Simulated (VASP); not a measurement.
Set up this calculation in VASP 6.6.1, as the native input.

```
Task                   : single point
Functional             : revPBE
Potentials or basis    : VASP PAW PBE potentials, release 64 (Ni)
Cutoff                 : 520 eV
k mesh                 : 9 × 9 × 13
Occupations            : fermi-dirac, width 0.1 eV
Spin                   : no spin polarisation
Dipole correction      : no
Further INCAR settings : ALGO = Normal; EDIFF = 1e-07; NBANDS = 22
```

The structure of Ni lies in POSCAR:

```
Ni
1.0
    4.0211115337      0.0000000000      0.0000000000
   -2.0105557668      3.4823847396      0.0000000000
    0.0000000000      0.0000000000      2.4201954129
Ni
3
Direct
    0.0000000000      1.0000000000      0.0000000000
    0.3333333333      0.6666666667      0.5000000000
    0.6666666667      0.3333333333      0.5000000000
```

The input as run:

INCAR

```
  PREC = Accurate
  ENCUT = 520
  EDIFF = 1E-7
  ISMEAR = -1
  SIGMA = 0.1
  LREAL = False
  LASPH = True
  NELM = 100
  ALGO = Normal
  ISIF = 2
  LWAVE = False
  LCHARG = False
  GGA = RE
  NBANDS = 22
```

KPOINTS

```
regular mesh
0
Gamma
  9 9 13
```

Potentials or basis: VASP PAW PBE potentials, release 64 (Ni).

Launch:

```console
$ cat potpaw_PBE.64/Ni/POTCAR > POTCAR
$ mpirun -np 1 vasp_std > vasp.out
```

It gave:

```yaml
Pressure: 0.1 GPa
Band_gap_on_the_k_mesh: zero (band 15 reaches 9.17 eV, above the bottom of band 16 at 8.63 eV)
```

Caveat: the PAW data sets were made with another functional, which shifts forces and pressure a little; the run has no spin polarisation.

It took 70 s on 1 thread of AMD EPYC 7R13 Processor (Zen 3), on a shared host, peak memory 0.14 GiB.
